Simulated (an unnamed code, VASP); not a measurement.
**InGa3AsP in VASP and in the unnamed code**

```
In Ga P As
1.0
     5.36231    0.00000    0.00000
    -2.68116    4.64390    0.00000
     0.00000    0.00000    8.00158
In Ga P As
1 3 1 1
Direct
  0.00000 0.00000 0.00139
  0.50000 0.00000 0.20230
  0.00000 0.50000 0.20230
  0.50000 0.50000 0.20230
  0.00000 0.00000 0.38964
  0.00000 0.00000 0.65496
```

Alike in both runs: functional PBE; k mesh 12 × 12 × 6; occupations gaussian, width 0.1 eV; no spin polarisation.

The unnamed code relaxed the structure, and its values are those at the end. VASP's run is a single point on that final structure, the one shown.

|  | VASP | unnamed code |
| --- | --- | --- |
| version | VASP 6.6.1 | unnamed code |
| potentials or method | VASP PAW PBE potentials, release 64 (In_d, Ga_d, P, As) | scalar-relativistic, plane waves, PAW |
| plane-wave cutoff (eV) | 520 | 420 |
| valence electrons in the cell | 62 | 72 |

|  | VASP | unnamed code | unnamed code less VASP |
| --- | --- | --- | --- |
| gap on the k mesh at the Fermi level (eV) | none | none | - |
| pressure (GPa) | 0.1 | 0.0 | -0.06 |
| rms of the force components (eV/Å) | 0.016 | 0.003 | -0.0132 |

A gap of «none» marks a metal or a gap that the smearing closes. VASP's potentials hold 62 valence electrons a cell and the unnamed code's 72, so a difference there can come from the potentials and not from the codes.

Time and hardware:

- unnamed code: 13 min of wall time on 1 thread of an Intel Xeon at 2.5 GHz (Skylake/Cascade Lake), started by `dft run input.yaml --threads 1 --pin off --max-ram 2560MiB --backend cpu --events-out ev --progress --plain --runs-dir out`.

Each run was timed once on a host shared with other jobs, which can slow it. The unnamed code's time covers its whole relaxation, of 6 steps. The unnamed code was a development build.
